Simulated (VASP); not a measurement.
Set up this calculation in VASP 6.6.1, as the native input.

* Task: single point
* Functional: PBEsol
* Potentials or basis: VASP PAW PBE potentials, release 64 (Ti_sv)
* Cutoff: 500 eV
* k mesh: 8 × 8 × 8
* Occupations: gaussian, width 0.1 eV
* Spin: no spin polarisation
* Dipole correction: no
* Further INCAR settings: ALGO = Normal; EDIFF = 1e-06; NBANDS = 12

The structure of Ti lies in POSCAR:

```
Ti
1.0
   -1.4276907929      1.4276907929      2.1720232679
    1.4276907929     -1.4276907929      2.1720232679
    1.4276907929      1.4276907929     -2.1720232679
Ti
1
Direct
    0.0000000000      0.0000000000      0.0000000000
```

The input as run:

INCAR

```
SYSTEM = Ti
  PREC = Accurate
  ENCUT = 500
  EDIFF = 1E-6
  ISMEAR = 0
  SIGMA = 0.1
  LREAL = .FALSE.
  LASPH = .TRUE.
  NELM = 120
  ALGO = Normal
  ISIF = 2
  LWAVE = .FALSE.
  LCHARG = .TRUE.
  GGA = PS
  LELF = .TRUE.
  LVHAR = .TRUE.
  NBANDS = 12
  GGA_COMPAT = .FALSE.
```

KPOINTS

```
Automatic mesh
0
G
  8 8 8
  0 0 0
```

Potentials or basis: VASP PAW PBE potentials, release 64 (Ti_sv).

Command:

```sh
$ cat potpaw_PBE.64/Ti_sv/POTCAR > POTCAR
$ mpirun -np 1 vasp_std > vasp.out
```

Results of the run:

The pressure is -6.2 GPa. The band gap on the k mesh is zero (bands 6 and 7 overlap by 1.18 eV).

Caveat: the cell stands under tension; the PAW data sets were made with another functional, which shifts forces and pressure a little.

Run time: 14 s on 1 thread of Intel(R) Xeon(R) Processor (Emerald Rapids), on a shared host, peak memory 0.14 GiB.
